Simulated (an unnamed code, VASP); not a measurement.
HgTe: VASP beside the unnamed code

File POSCAR:

```
HgTe
1.0
    0.0000000000      3.1977575874      3.1977575874
    3.1977575874      0.0000000000      3.1977575874
    3.1977575874      3.1977575874      0.0000000000
Hg Te
1 1
Direct
    0.0000000000      0.0000000000      0.0000000000
    0.2500000000      0.2500000000      0.2500000000
```

Contents of INCAR.step1:

```
PREC = Accurate
ENCUT = 520
EDIFF = 1E-5
ISMEAR = -1
SIGMA = 0.02
LREAL = False
LASPH = True
NELM = 60
ALGO = Normal
ISIF = 2
LWAVE = True
LCHARG = False
NBANDS = 16
GGA = PE
```

Contents of INCAR.step2:

```
PREC = Accurate
ENCUT = 520
EDIFF = 1E-6
ISMEAR = -1
SIGMA = 0.02
LREAL = False
LASPH = True
NELM = 60
ALGO = Normal
ISIF = 2
LWAVE = False
LCHARG = False
GGA = PE
LHFCALC = True
HFSCREEN = 0.2079
PRECFOCK = Normal
NBANDS = 16
ISTART = 1
```

File KPOINTS:

```
regular mesh
0
Gamma
  4 4 4
```

Input for the unnamed code:

```yaml
crystal:
  lattice:
    - [0.0, 3.1977575874, 3.1977575874]
    - [3.1977575874, 0.0, 3.1977575874]
    - [3.1977575874, 3.1977575874, 0.0]
  atoms:
    - { symbol: Hg, position: [0.0, 0.0, 0.0] }
    - { symbol: Te, position: [0.25, 0.25, 0.25] }
kpoints:
  mp_grid: { grid: [4, 4, 4] }
  band_path:
    path:
      - [0.0, 0.0, 0.0]
      - [-0.5, -0.5, 0.0]
      - [-0.375, -0.375, 0.25]
      - [-0.375, 0.0, 0.375]
      - [0.0, 0.0, 0.5]
      - [-0.5, -0.25, 0.25]
    npoints: 1
hamiltonian:
  xc: hse06
scf:
  occupations: { method: fermi_dirac, width: 0.02 }
  n_extra_bands: 4
output:
  forces: true
  stress: true
  eigenvalues: true
```

Change from the starting cell: hydrostatic strain -2.8%.

Alike in both runs: task single point; functional HSE06; k mesh 4 × 4 × 4; occupations fermi-dirac, width 0.02 eV; no spin polarisation.

|  | VASP | unnamed code |
| --- | --- | --- |
| version | VASP 6.6.1 | unnamed code |
| potentials or method | VASP PAW PBE potentials, release 64 (Hg, Te) | plane waves, PAW |
| plane-wave cutoff (eV) | 520 | 420 |
| valence electrons in the cell | 18 | 36 |

VASP gave:

```
pressure (GPa) : 4.3
```

**Question.** Which values does the unnamed code return?

**Answer.** Pressure (GPa): 4.1.

VASP's potentials hold 18 valence electrons a cell and the unnamed code's 36, so a difference there can come from the potentials and not from the codes. The unnamed code's warnings: stress exchange threshold loose, stress scf threshold loose.

The k mesh is coarse, so the values compare programs but aren't converged. Spin-orbit coupling is off throughout.

Cost of the runs:

- unnamed code: 13 s of wall time on 4 threads of an Arm Neoverse V2, started by `dft run input.yaml --threads 4 --pin off --max-ram 5529MiB --backend cpu --events-out ev --progress --plain --runs-dir out`.

Each run was timed once on a host shared with other jobs, which can slow it. A run may also have computed things that aren't shown. The unnamed code was a development build.
